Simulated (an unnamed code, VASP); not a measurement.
One calculation of Li, two programs

File POSCAR:

```
Li
1.0
    3.1110021516      0.0000000000      0.0000000000
   -1.5555010758      2.6942068945      0.0000000000
    0.0000000000      0.0000000000      5.0930000000
Li
2
Direct
    0.3518916705      0.7037833410      0.2500000000
    0.6666666667      0.3333333333      0.7500000000
```

INCAR.step1

```
SYSTEM = Li
  PREC = Accurate
  ENCUT = 520
  ISMEAR = 0
  SIGMA = 0.15
  LREAL = .False.
  LASPH = .True.
  NELM = 80
  NBANDS = 10
  GGA = PE
  ALGO = Normal
  EDIFF = 1E-4
  LWAVE = .True.
  LCHARG = .False.
```

File INCAR.step2:

```
SYSTEM = Li
  PREC = Accurate
  ENCUT = 520
  EDIFF = 1E-7
  ISMEAR = 0
  SIGMA = 0.15
  LREAL = .False.
  LASPH = .True.
  NELM = 80
  ALGO = Normal
  ISIF = 2
  LWAVE = .False.
  LCHARG = .False.
  METAGGA = R2SCAN
  LMIXTAU = .True.
  NBANDS = 10
  ISTART = 1
```

Contents of KPOINTS:

```
regular mesh
0
Gamma
  18 18 10
  0 0 0
```

Input for the unnamed code:

```yaml
crystal:
  lattice:
    - [3.1110021516, 0.0, 0.0]
    - [-1.5555010758, 2.6942068945, 0.0]
    - [0.0, 0.0, 5.093]
  atoms:
    - { symbol: Li, position: [0.3518916705, 0.703783341, 0.25] }
    - { symbol: Li, position: [0.6666666667, 0.3333333333, 0.75] }
basis:
  ecutwfc: 500
kpoints:
  mp_grid: { grid: [18, 18, 10] }
hamiltonian:
  xc: r2scan
scf:
  occupations: { method: gaussian, width: 0.15 }
output:
  forces: true
  stress: true
  eigenvalues: true
```

Alike in both runs: task single point; functional r2SCAN; k mesh 18 × 18 × 10; occupations gaussian, width 0.15 eV; no spin polarisation.

|  | VASP | unnamed code |
| --- | --- | --- |
| version | VASP 6.6.1 | unnamed code |
| potentials or method | VASP PAW PBE potentials, release 64 (Li_sv) | scalar-relativistic, plane waves, PAW |
| plane-wave cutoff (eV) | 520 | 500 |
| valence electrons in the cell | 6 | 6 |

The unnamed code gave:

```
gap on the k mesh at the Fermi level (eV) : none
rms of the force components (eV/Å)        : 0.012
```

Q: Estimate VASP's values.

A: gap on the k mesh at the Fermi level (eV): none; rms of the force components (eV/Å): 0.007.

VASP's potentials were made for PBE, not for r2SCAN. Atom by atom the forces differ by 0.019 eV/Å (rms over components). A gap of «none» marks a metal or a gap that the smearing closes. The functional is the same, so the differences come from potentials, cutoffs and numerics.

Noted on VASP's run: the cutoff is under 1.25 times that of the potentials, so the pressure is a little rough.

How long it took:

|  | unnamed code | VASP |
| --- | --- | --- |
| wall time | 22 s | not given |
| run on | 1 thread | 1 core |
| processor | Arm Neoverse V1 | Intel Xeon 8259CL |
| launch command | `dft run input.yaml --threads 1 --pin off --max-ram 2560MiB --backend cpu --events-out ev --progress --plain --runs-dir out` | `mpirun -np 1 vasp_std > vasp.out` |

Each time is that of a single run on a host shared with other jobs, which can slow it. A time includes anything else that the run computed. The unnamed code was a development build. These times show the scale of the cost.
